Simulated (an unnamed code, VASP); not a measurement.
**One calculation of Ca4YB4, two programs**

```
Ca Y B
1.0
     5.69631   -2.58288   -0.01642
     5.69631    2.58288   -0.01642
    -0.21999    0.00000    6.22601
Ca Y B
4 1 4
Cartesian
  3.9129 0.0000 1.3632
  7.2598 0.0000 4.8300
  3.7314 0.0000 4.7493
  7.4413 0.0000 1.4438
  -0.1100 0.0000 3.1130
  9.9358 0.0000 0.0637
  1.2369 0.0000 6.1295
  5.6963 1.7509 -0.0164
  5.6963 -1.7509 -0.0164
```

Change from the starting cell: the structure that the rattled cell fell into.

Alike in both runs: functional PBE; k mesh 4 × 4 × 4; occupations gaussian, width 0.1 eV; no spin polarisation.

The unnamed code relaxed the structure, and its values are those at the end. VASP's run is a single point on that final structure, the one shown.

```csv
,VASP,unnamed code
version,VASP 6.6.1,unnamed code
potentials or method,"VASP PAW PBE potentials, release 64 (Ca_sv, Y_sv, B)","scalar-relativistic, plane waves, PAW"
plane-wave cutoff (eV),520,420
valence electrons in the cell,63,63
```

|  | VASP | unnamed code | unnamed code less VASP |
| --- | --- | --- | --- |
| gap on the k mesh at the Fermi level (eV) | none | none | - |
| pressure (GPa) | 0.1 | 0.0 | -0.11 |
| rms of the force components (eV/Å) | 0.017 | 0.013 | -0.0044 |

A gap of «none» marks a metal or a gap that the smearing closes.

Run times:

- unnamed code: 26 s of wall time on 1 thread of an Intel Xeon Platinum 8581C (Emerald Rapids), started by `dft run input.yaml --threads 1 --pin off --max-ram 2560MiB --backend cpu --events-out ev --progress --plain --runs-dir out`.

Each time is that of a single run on a host shared with other jobs, which can slow it. The unnamed code's time covers its whole relaxation, of 4 steps. The unnamed code was a development build. These times show the scale of the cost.
